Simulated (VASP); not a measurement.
CsI: vibrations by perturbation theory with PBEsol

CsI:

```xyz
2
Lattice="3.8566 0.0000 0.0000 0.0000 3.8566 0.0000 0.0000 0.0000 3.8566" Properties=species:S:1:pos:R:3 pbc="T T T"
Cs    0.0000    0.0000    0.0000
I     1.9283    1.9283    1.9283
```

```yaml
Program: VASP 6.6.1
Task: vibrations by perturbation theory
Functional: PBEsol
Potentials_or_basis: VASP PAW PBE potentials, release 64 (Cs_sv, I)
Cutoff: 500 eV
k_mesh: 8 × 8 × 8
Occupations: gaussian, width 0.01 eV
Spin: no spin polarisation
Dipole_correction: no
Further_INCAR_settings: ALGO = Normal; EDIFF = 1e-08; NBANDS = 15; IBRION = 8; NSW = 1
```

* Electronic dielectric tensor (diagonal): 5.52
* Born charges (mean of the diagonal): Cs +1.38; I -1.38 e
* Highest phonon frequency at Γ, LO-TO splitting left out: 155 cm⁻¹

Phonon frequencies in cm⁻¹ (negative: imaginary):
```csv
q point,frequencies
"(0.000, 0.000, 0.000)",0 0 0 155 155 155
```

Electronic dielectric tensor:
```
5.52 0.00 0.00
0.00 5.52 0.00
0.00 0.00 5.52
```

Born effective charge tensors (e):
atom 1, Cs
```
1.38 0.00 0.00
0.00 1.38 0.00
0.00 0.00 1.38
```
atom 2, I
```
-1.38  0.00  0.00
 0.00 -1.38  0.00
 0.00  0.00 -1.38
```

Run time: 6.3 min on 1 thread of Intel Xeon 6975P-C (shared host), peak memory 0.29 GiB.

Caveat: the cell wasn't relaxed at this level first, which shifts response properties.
